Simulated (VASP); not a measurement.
**ZnGe3: single point with PBE**

ZnGe3:

```
Zn Ge
1.0
     4.28919    0.02378   -0.03110
     0.02378    4.28560   -0.00453
    -0.03110   -0.00453    4.30999
Zn Ge
1 3
Direct
  0.00443 0.00097 0.00818
  0.99252 0.49658 0.50578
  0.49580 0.99701 0.50612
  0.50687 0.50531 0.00085
```

| Quantity | Value |
| --- | --- |
| Program | VASP 6.6.1 |
| Task | single point |
| Functional | PBE |
| Potentials or basis | VASP PAW PBE potentials, release 64 (Zn, Ge_d) |
| Cutoff | 520 eV |
| k mesh | 4 × 4 × 4 |
| Occupations | gaussian, width 0.1 eV |
| Spin | no spin polarisation |

```json
{
  "Pressure": "-4.1 GPa",
  "Largest force": "0.029 eV/Å",
  "Band gap on the k mesh": "zero (band 27 reaches 6.13 eV, above the bottom of band 28 at 2.12 eV)"
}
```

Forces on the atoms (eV/Å):
```
Zn   0.016  0.011  0.009
Ge   0.003 -0.022 -0.010
Ge  -0.026  0.009 -0.007
Ge   0.007  0.002  0.007
```

Stress tensor (GPa, compression positive):
```
-4.07 -0.46  0.58
-0.46 -3.85  0.07
 0.58  0.07 -4.25
```

Levels at points of the mesh, in eV from the Fermi level:
| k point | band 24 | band 25 | band 26 | band 27 | band 28 | band 29 | band 30 | band 31 |
| --- | --- | --- | --- | --- | --- | --- | --- | --- |
| (0.00, 0.00, 0.00) | -3.33 | -3.27 | -3.23 | -1.27 | 2.70 | 2.81 | 2.96 | 4.27 |
| (0.50, 0.00, 0.00) | -1.77 | -1.50 | -1.44 | -0.64 | -0.58 | 0.55 | 0.71 | 4.85 |
| (0.00, 0.50, 0.00) | -1.74 | -1.56 | -1.41 | -0.66 | -0.57 | 0.54 | 0.70 | 4.70 |
| (0.50, 0.50, 0.00) | -5.56 | -0.62 | 0.13 | 0.35 | 0.39 | 0.72 | 0.77 | 2.35 |
| (0.00, 0.00, 0.50) | -1.73 | -1.53 | -1.42 | -0.66 | -0.57 | 0.61 | 0.76 | 4.79 |
| (0.50, 0.00, 0.50) | -5.57 | -0.52 | 0.24 | 0.41 | 0.45 | 0.69 | 0.81 | 2.43 |
| (0.00, 0.50, 0.50) | -5.57 | -0.54 | 0.21 | 0.41 | 0.46 | 0.72 | 0.77 | 2.43 |
| (0.50, 0.50, 0.50) | -5.08 | -4.29 | -4.24 | -4.21 | -2.85 | 6.59 | 6.70 | 6.81 |

It took 2.7 min on 1 thread of AMD EPYC 7R13 (shared host), peak memory 0.2 GiB.

Caveat: the k points lie up to 0.37 Å⁻¹ apart.
